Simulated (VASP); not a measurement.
# Ni (Fm-3m) in VASP: further runs, part 2 of 2

VASP 6.6.1. Earlier steps stand in the parts before.

### 3 Single point, PBE

The input, INCAR:

```
SYSTEM = Ni
PREC     = Accurate       ! precision mode
ENCUT    = 600            ! plane-wave cutoff, eV
EDIFF    = 1E-6           ! SCF threshold, eV
ISMEAR   = -1             ! smearing method
SIGMA    = 0.05           ! smearing width, eV
LREAL    = .FALSE.        ! projectors in reciprocal space
LASPH    = .TRUE.         ! aspherical terms in the spheres
NELM     = 120            ! most SCF steps
ALGO     = Normal         ! electronic algorithm
ISIF     = 2              ! what is computed and relaxed
LWAVE    = .FALSE.        ! write WAVECAR
LCHARG   = .FALSE.        ! write CHGCAR
GGA      = PE             ! functional
NBANDS   = 11             ! bands
GGA_COMPAT= .FALSE.
```

The input, KPOINTS:

```
Automatic mesh
0
G
  14 14 14
  0 0 0
```

The input, POSCAR:

```
Ni
1.0
    0.0000000000      1.7678000000      1.7678000000
    1.7678000000      0.0000000000      1.7678000000
    1.7678000000      1.7678000000      0.0000000000
Ni
1
Direct
    0.0000000000      0.0000000000      0.0000000000
```

Potentials or basis: VASP PAW PBE potentials, release 64 (Ni).

On the command line:

```
cat potpaw_PBE.64/Ni/POTCAR > POTCAR
mpirun -np 1 vasp_std > vasp.out
```

OUTCAR:

```text
SYSTEM = Ni
   PREC = Accurate
   ENCUT = 600
   EDIFF = 1E-6
   ISMEAR = -1
   LREAL = .FALSE.
   LASPH = .TRUE.
   NELM = 120
   ISIF = 2
   GGA = PE

 ion  position               nearest neighbor table
   1  0.000  0.000  0.000-

  LATTYP: Found a face centered cubic cell.
 ALAT       =     3.5356000000

  Lattice vectors:

 A1 = (   0.0000000000,   1.7678000000,   1.7678000000)
 A2 = (   1.7678000000,   0.0000000000,   1.7678000000)
 A3 = (   1.7678000000,   1.7678000000,   0.0000000000)

Analysis of symmetry for initial positions (statically):
=====================================================================
 Subroutine PRICEL returns:
 Original cell was already a primitive cell.

 Routine SETGRP: Setting up the symmetry group for a
 face centered cubic supercell.

 Subroutine GETGRP returns: Found 48 space group operations
 (whereof 48 operations were pure point group operations)
 out of a pool of 48 trial point group operations.

The static configuration has the point symmetry O_h .

Analysis of symmetry for dynamics (positions and initial velocities):
=====================================================================
 Subroutine PRICEL returns:
 Original cell was already a primitive cell.

 Routine SETGRP: Setting up the symmetry group for a
 face centered cubic supercell.

 Subroutine GETGRP returns: Found 48 space group operations
 (whereof 48 operations were pure point group operations)
 out of a pool of 48 trial point group operations.

The dynamic configuration has the point symmetry O_h .

 Subroutine INISYM returns: Found 48 space group operations
 (whereof 48 operations are pure point group operations),
 and found     1 'primitive' translations

----------------------------------------------------------------------------------------

                                     Primitive cell

  volume of cell :      11.0492

  direct lattice vectors                    reciprocal lattice vectors
     0.000000000  1.767800000  1.767800000    -0.282837425  0.282837425  0.282837425
     1.767800000  0.000000000  1.767800000     0.282837425 -0.282837425  0.282837425
     1.767800000  1.767800000  0.000000000     0.282837425  0.282837425 -0.282837425

  length of vectors
     2.500046736  2.500046736  2.500046736     0.489888790  0.489888790  0.489888790

  position of ions in fractional coordinates (direct lattice)
     0.000000000  0.000000000  0.000000000

  ion indices of the primitive-cell ions
   primitive index   ion index
                 1           1

----------------------------------------------------------------------------------------

 KPOINTS: Automatic mesh

Automatic generation of k-mesh.
 Grid dimensions read from file:
 generate k-points for:   14   14   14

 Generating k-lattice:

  Cartesian coordinates                     Fractional coordinates (reciprocal lattice)
    -0.020202673  0.020202673  0.020202673     0.071428571  0.000000000  0.000000000
     0.020202673 -0.020202673  0.020202673     0.000000000  0.071428571  0.000000000
     0.020202673  0.020202673 -0.020202673     0.000000000  0.000000000  0.071428571

  Length of vectors
     0.034992056  0.034992056  0.034992056

  Shift w.r.t. Gamma in fractional coordinates (k-lattice)
     0.000000000  0.000000000  0.000000000

 Subroutine IBZKPT returns following result:
 ===========================================

 Found    104 irreducible k-points:

 Following reciprocal coordinates:
            Coordinates               Weight
  0.000000  0.000000  0.000000      1.000000
  0.071429  0.000000  0.000000      8.000000
  0.142857  0.000000  0.000000      8.000000
  0.214286  0.000000  0.000000      8.000000
  0.285714  0.000000  0.000000      8.000000
  0.357143  0.000000  0.000000      8.000000
[... 16 lines left out ...]
  0.214286  0.142857  0.000000     24.000000
  0.285714  0.142857  0.000000     24.000000
 [... further k-points ...]
   k-points           NKPTS =    104   k-points in BZ     NKDIM =    104   number of bands    NBANDS=     11
   number of dos      NEDOS =    301   number of ions     NIONS =      1
   total plane-waves  NPLWV =   8000
   dimension x,y,z NGX =    20 NGY =   20 NGZ =   20
   dimension x,y,z NGXF=    40 NGYF=   40 NGZF=   40
   ions per type =               1
   NGX,Y,Z   is equivalent  to a cutoff of  13.30, 13.30, 13.30 a.u.
   NGXF,Y,Z  is equivalent  to a cutoff of  26.60, 26.60, 26.60 a.u.
 SYSTEM =  Ni
   PREC   = accura    normal or accurate (medium, high low for compatibility)
   ISTART =      0    job   : 0-new  1-cont  2-samecut
   ICHARG =      2    charge: 1-file 2-atom 10-const
   ISPIN  =      1    spin polarized calculation?
   LNONCOLLINEAR =      F non collinear calculations
   LSORBIT =      F    spin-orbit coupling
   LASPH  =      T    aspherical Exc in radial PAW
   ENCUT  =  600.0 eV  44.10 Ry    6.64 a.u.   4.99  4.99  4.99*2*pi/ulx,y,z
   NELM   =    120;   NELMIN=  2; NELMDL= -5     # of ELM steps
   EDIFF  = 0.1E-05   stopping-criterion for ELM
   LREAL  =      F    real-space projection
   EDIFFG = 0.1E-04   stopping-criterion for IOM
   NSW    =      0    number of steps for IOM
   IBRION =     -1    ionic relax: 0-MD 1-quasi-New 2-CG
   NFREE  =      0    steps in history (QN), initial steepest desc. (CG)
   ISIF   =      2    stress and relaxation
   ISYM   =      2    0-nonsym 1-usesym 2-fastsym
   POTIM  = 0.5000    time-step for ionic-motion
   TEBEG  =    0.0;   TEEND  =   0.0 temperature during run
   PSTRESS=    0.0 pullay stress
   NELECT =      10.0000    total number of electrons
   NUPDOWN=      -1.0000    fix difference up-down
   EMIN   =  10.00;   EMAX   =-10.00  energy-range for DOS
   EFERMI =   0.00;   METHOD = LEGACY
   ISMEAR =    -1;   SIGMA  =   0.05  broadening in eV -4-tet -1-fermi 0-gaus
   EFERMI_NEDOS =   21; number of points for ismear=-14 and -15
   IALGO  =     38    algorithm
   IMIX   =      4    mixing-type and parameters
     AMIX     =   0.40;   BMIX     =  1.00
     AMIX_MAG =   1.60;   BMIX_MAG =  1.00
  volume/ion in A,a.u.               =      11.05        74.56
  Fermi-wavevector in a.u.,A,eV,Ry     =   1.583550  2.992475 34.118373  2.507630
  Thomas-Fermi vector in A             =   2.683303
   LORBIT       =      0    0 simple, 1 ext, 2 COOP (PROOUT), +10 PAW based schemes
   GGA     = PE    functional components
   LHFCALC =     F    Hartree Fock is set to
   AEXX    =    0.0000 exact exchange contribution
   IVDW    =     0    specifies the selected vdW correction
   LEPSILON=     F    determine dielectric tensor
   LRPA    =     F    only Hartree local field effects (RPA)
 non-spin polarized calculation
  energy-cutoff  :      600.00
  volume of cell :       11.05
 maximum number of plane-waves:       378
   NGX =  9   NGY =  9   NGZ =  9

 number of electron      10.0000010 magnetization

 Free energy of the ion-electron system (eV)
  ---------------------------------------------------
  ext. energy  EPLUGINS =         0.00000000
  ---------------------------------------------------
  free energy    TOTEN  =        -5.42482758 eV

  energy without entropy =       -5.39329022  energy(sigma->0) =       -5.40905890

 E-fermi :   8.9466     XC(G=0): -13.1640

 val. band max:        8.9421268185   @ k =   0.5000   0.0000   0.0000
 cond. band min:       8.9466292797   @ k =  -0.1429   0.2143   0.0714
 fundamental gap:      0.0045024611
 Fermi energy:         8.9466113364

 k-point     1 :       0.0000    0.0000    0.0000
  band No.  band energies     occupation
      1       0.2380      2.00000
      2       7.1522      2.00000
      3       7.1522      2.00000
      4       7.1522      2.00000
      5       8.2230      2.00000
      6       8.2230      2.00000
      7      32.6683      0.00000
      8      36.4833      0.00000
      9      36.4833      0.00000
     10      36.4833      0.00000
     11      39.4328      0.00000

 k-point     2 :       0.0714    0.0000    0.0000
  band No.  band energies     occupation
      1       0.4352      2.00000
      2       7.0994      2.00000
      3       7.1960      2.00000
      4       7.1960      2.00000
      5       8.2047      2.00000
      6       8.2047      2.00000
      7      31.9500      0.00000
      8      34.4629      0.00000
      9      36.0416      0.00000
     10      36.0416      0.00000
     11      40.0961      0.00000
[... 295 lines left out ...]
 k-point    24 :       0.2857    0.1429    0.0000
  band No.  band energies     occupation
      1       2.8773      2.00000
      2       6.4721      2.00000
      3       7.3353      2.00000
      4       7.6284      2.00000
      5       8.2179      2.00000
      6       8.5727      1.99887
      7      24.5752      0.00000
      8      30.0158      0.00000
      9      30.7479      0.00000
     10      33.3833      0.00000
     11      38.3559      0.00000

 [... further k-points ...]
[... 5 lines left out ...]
  --------------------------------------------------------------------------------------
  -------------------------------------------------------------------------------------
  Total       -0.2652214     -0.2652214     -0.2652214     -0.0000000      0.0000000      0.0000000
  in kB      -38.4582779    -38.4582779    -38.4582779     -0.0000000      0.0000000      0.0000000
  external PRESSURE =     -38.4582779 kB  Pullay stress =       0.0000000 kB

 VOLUME and BASIS-vectors are now :
 -----------------------------------------------------------------------------
  energy-cutoff  :      600.00
  volume of cell :       11.05
      direct lattice vectors                 reciprocal lattice vectors
     0.000000000  1.767800000  1.767800000    -0.282837425  0.282837425  0.282837425
     1.767800000  0.000000000  1.767800000     0.282837425 -0.282837425  0.282837425
     1.767800000  1.767800000  0.000000000     0.282837425  0.282837425 -0.282837425

 POSITION                                       TOTAL-FORCE (eV/Angst)
 -----------------------------------------------------------------------------------
      0.00000      0.00000      0.00000        -0.000000     -0.000000     -0.000000
 -----------------------------------------------------------------------------------
    total drift:                                0.000000     -0.000000      0.000000

  FREE ENERGIE OF THE ION-ELECTRON SYSTEM (eV)
  ---------------------------------------------------
  free  energy   TOTEN  =        -5.4248275765 eV

  energy  without entropy=       -5.3932902157  energy(sigma->0) =       -5.40905890
```

Wall time 8.3 s (1 thread of Intel Xeon Platinum 8488C (Sapphire Rapids), shared host); peak memory 0.13 GiB.

Results:

| Item | Value |
| --- | --- |
| Free energy | -5.4248 eV |
| Pressure | -3.8 GPa |
| Band gap on the k mesh | zero (band 5 reaches 9.12 eV, above the bottom of band 6 at 8.18 eV) |

Caveat: the run has no spin polarisation. Spin polarisation is off, so any magnetic state and its effect on volume and gap are missing.

### 4 Single point, PBE

The input, INCAR:

```
PREC = Accurate
ENCUT = 600
EDIFF = 1E-6
ISMEAR = -1
SIGMA = 0.05
LREAL = F
LASPH = T
NELM = 120
ALGO = Normal
ISIF = 2
LWAVE = F
LCHARG = F
GGA = PE
NBANDS = 11
GGA_COMPAT = F
```

The input, KPOINTS:

```
regular mesh
0
Gamma
  14 14 14
```

POSCAR is that of step 3.

On the command line:

```
cat potpaw_PBE.64/Ni/POTCAR > POTCAR
mpirun -np 1 vasp_std > vasp.out
```

Run time: 7.9 s. Hardware: 1 thread of Intel Xeon Platinum 8488C (Sapphire Rapids), shared host; peak memory 0.13 GiB.

The run converged. Its results:

```
Free energy            : -5.4248 eV
Pressure               : -3.8 GPa
Band gap on the k mesh : zero (band 5 reaches 9.12 eV, above the bottom of band 6 at 8.18 eV)
```

Levels at points of the mesh, in eV from the Fermi level:
| k point | band 1 | band 2 | band 3 | band 4 | band 5 | band 6 | band 7 | band 8 | band 9 | band 10 |
| --- | --- | --- | --- | --- | --- | --- | --- | --- | --- | --- |
| (0.00, 0.00, 0.00) | -8.71 | -1.79 | -1.79 | -1.79 | -0.72 | -0.72 | 23.72 | 27.54 | 27.54 | 27.54 |
| (0.50, 0.00, 0.00) | -4.31 | -1.84 | -1.84 | -0.08 | 0.00 | 0.00 | 5.98 | 22.23 | 24.66 | 24.66 |
| (0.50, 0.50, 0.00) | -4.16 | -3.58 | -0.02 | 0.17 | 0.17 | 2.63 | 9.42 | 14.90 | 14.90 | 19.83 |

Caveat: the run has no spin polarisation.
